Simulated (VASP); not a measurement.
# Sb (I4/mmm) in VASP: further runs, part 3 of 3

VASP 6.6.1.

## Step 5: Electric field gradients, PBEsol (zz strain of +3 %)

INCAR

```
SYSTEM = Sb
  ALGO = Normal
  EDIFF = 1E-8
  ENCUT = 400
  GGA = PS
  GGA_COMPAT = .FALSE.
  ISIF = 2
  ISMEAR = -1
  LASPH = .TRUE.
  LCHARG = .FALSE.
  LEFG = .TRUE.
  LREAL = .FALSE.
  LWAVE = .FALSE.
  NBANDS = 8
  NELM = 120
  PREC = Accurate
  SIGMA = 0.05
```

KPOINTS

```
k-points
0
G
  19 19 19
  0 0 0
```

POSCAR

```
Sb
1.0
   -1.5050000000      1.5050000000      2.5544000000
    1.5050000000     -1.5050000000      2.5544000000
    1.5050000000      1.5050000000     -2.5544000000
Sb
1
Direct
    0.0000000000      0.0000000000      0.0000000000
```

Potentials or basis: VASP PAW PBE potentials, release 64 (Sb).

Started as:

```bash
> cat potpaw_PBE.64/Sb/POTCAR > POTCAR
> mpirun -np 1 vasp_std > vasp.out
```

OUTCAR:

```text
SYSTEM = Sb
   EDIFF = 1E-8
   ENCUT = 400
   GGA = PS
   ISIF = 2
   ISMEAR = -1
   LASPH = .TRUE.
   LREAL = .FALSE.
   NELM = 120
   PREC = Accurate

 ion  position               nearest neighbor table
   1  0.000  0.000  0.000-

  LATTYP: Found a body centered tetragonal cell.
 ALAT       =     3.0100000000
 C/A-ratio  =     1.6972757475

  Lattice vectors:

 A1 = (  -1.5050000000,   1.5050000000,   2.5544000000)
 A2 = (   1.5050000000,  -1.5050000000,   2.5544000000)
 A3 = (   1.5050000000,   1.5050000000,  -2.5544000000)

Analysis of symmetry for initial positions (statically):
=====================================================================
 Subroutine PRICEL returns:
 Original cell was already a primitive cell.

 Routine SETGRP: Setting up the symmetry group for a
 body centered tetragonal supercell.

 Subroutine GETGRP returns: Found 16 space group operations
 (whereof 16 operations were pure point group operations)
[... 444 lines left out ...]

 VOLUME and BASIS-vectors are now :
 -----------------------------------------------------------------------------
  energy-cutoff  :      400.00
  volume of cell :       23.14
      direct lattice vectors                 reciprocal lattice vectors
    -1.505000000  1.505000000  2.554400000     0.000000000  0.332225914  0.195740683
     1.505000000 -1.505000000  2.554400000     0.332225914  0.000000000  0.195740683
     1.505000000  1.505000000 -2.554400000     0.332225914  0.332225914  0.000000000

 POSITION                                       TOTAL-FORCE (eV/Angst)
 -----------------------------------------------------------------------------------
      0.00000      0.00000      0.00000         0.000000      0.000000      0.000000
 -----------------------------------------------------------------------------------
    total drift:                                0.000000     -0.000000     -0.000000

  FREE ENERGIE OF THE ION-ELECTRON SYSTEM (eV)
  ---------------------------------------------------
  free  energy   TOTEN  =        -4.2053419217 eV

  energy  without entropy=       -4.2003704131  energy(sigma->0) =       -4.20285617

 Electric field gradients (V/A^2)
---------------------------------------------------------------------
 ion       V_xx      V_yy      V_zz      V_xy      V_xz      V_yz
---------------------------------------------------------------------
   1     -20.577   -20.577    41.154    -0.000     0.000     0.000
---------------------------------------------------------------------

 Electric field gradients after diagonalization (V/A^2)
 (convention: |V_zz| > |V_xx| > |V_yy|)
----------------------------------------------------------------------
 ion       V_xx      V_yy      V_zz     asymmetry (V_yy - V_xx)/ V_zz
----------------------------------------------------------------------
   1     -20.577   -20.577    41.154       0.000
----------------------------------------------------------------------

           NMR quadrupolar parameters

 Cq : quadrupolar parameter    Cq=e*Q*V_zz/h
 eta: asymmetry parameters     (V_yy - V_xx)/ V_zz
 Q  : nuclear electric quadrupole moment in mb (millibarn)
----------------------------------------------------------------------
 ion       Cq(MHz)       eta       Q (mb)
----------------------------------------------------------------------
   1       0.100       0.000       1.000
----------------------------------------------------------------------
```

OSZICAR:

```text
N       E                     dE             d eps       ncg     rms          rms(c)
DAV:   1     0.314678155844E+01    0.31468E+01   -0.14555E+03  9016   0.323E+02
DAV:   2    -0.414114949348E+01   -0.72879E+01   -0.69913E+01 12312   0.480E+01
DAV:   3    -0.421387258146E+01   -0.72723E-01   -0.72209E-01 10664   0.527E+00
DAV:   4    -0.421406398322E+01   -0.19140E-03   -0.19140E-03 13632   0.314E-01
DAV:   5    -0.421406431195E+01   -0.32873E-06   -0.32808E-06 11104   0.802E-03    0.229E+00
DAV:   6    -0.420859133144E+01    0.54730E-02   -0.11063E-03 11720   0.156E-01    0.134E+00
DAV:   7    -0.420535292449E+01    0.32384E-02   -0.24447E-03 10456   0.231E-01    0.304E-02
DAV:   8    -0.420534227162E+01    0.10653E-04   -0.57044E-05 11928   0.532E-02    0.827E-03
DAV:   9    -0.420534224711E+01    0.24511E-07   -0.82600E-07 12368   0.650E-03    0.394E-03
DAV:  10    -0.420534200093E+01    0.24618E-06   -0.32507E-08 11952   0.100E-03    0.666E-04
DAV:  11    -0.420534193862E+01    0.62315E-07   -0.15307E-09  7608   0.254E-04    0.632E-05
DAV:  12    -0.420534192201E+01    0.16605E-07   -0.98987E-11  5536   0.721E-05    0.340E-06
DAV:  13    -0.420534192168E+01    0.33270E-09   -0.87135E-12  5016   0.237E-05
   1 F= -.42053419E+01 E0= -.42028562E+01  d E =-.497151E-02
```

stdout:

```text
POSCAR found type information on POSCAR Sb
 POSCAR found :  1 types and       1 ions
 scaLAPACK will be used
 -----------------------------------------------------------------------------
|                                                                             |
|                                                                             |
|     You enforced a specific xc type in the INCAR file but a different       |
|     I HOPE YOU KNOW WHAT YOU ARE DOING!                                     |
|                                                                             |
 -----------------------------------------------------------------------------

 LDA part: xc-table for (Slater+PW92), standard interpolation
 POSCAR, INCAR and KPOINTS ok, starting setup
 FFT: planning ... GRIDC
 FFT: planning ... GRID_SOFT
 FFT: planning ... GRID
 WAVECAR not read
 entering main loop
ion   1
```

Wall time 71 s (1 thread of Intel Xeon 8259CL, shared host); peak memory 0.19 GiB.

Results:

```yaml
Free_energy: -4.2053 eV
Pressure: 12.1 GPa
Band_gap_on_the_k_mesh: zero (an odd number of electrons rules out a gap without spin polarisation)
Largest_electric_field_gradient_by_atom: Sb +41.2 V/Å²
```

Electric field gradients, principal values (V/Å²):
| atom | least | middle | greatest (by size) |
| --- | --- | --- | --- |
| 1 Sb | -20.577 | -20.577 | 41.154 |

Caveat: the cell differs from its parent crystal (zz strain of +3 %); the cell stands under pressure; without QUAD_EFG the Cq values of the log hold for a quadrupole moment of 1 mb, not for the nuclei; the PAW data sets were made with another functional, which shifts forces and pressure a little; spin-orbit coupling is left out, which moves the levels of the heavy elements; an odd number of electrons without spin polarisation forces a metal; a magnetic or distorted state may lie lower.

## Step 6: Overview

| cell | gap on the mesh (eV) | pressure (GPa) |
| --- | --- | --- |
| a = 3.287 Å, angles 125.5, 125.5, 80.7°, 1 atom | none | 14.2 |
| a = 3.306 Å, angles 125.8, 125.8, 80.2°, 1 atom | none | 13.1 |
| a = 3.325 Å, angles 126.2, 126.2, 79.6°, 1 atom | none | 12.1 |

Alike in all rows: task electric field gradients; level PBEsol; potentials or basis VASP PAW PBE potentials, release 64 (Sb); no spin polarisation; k mesh 19 × 19 × 19; cutoff (eV) 400; smearing fermi-dirac 0.05 eV.

Caveats: the cell stands under pressure; the PAW data sets were made with another functional, which shifts forces and pressure a little; spin-orbit coupling is left out, which moves the levels of the heavy elements; an odd number of electrons without spin polarisation forces a metal; a magnetic or distorted state may lie lower.

Absolute energies hang on the potentials; compare differences alone.
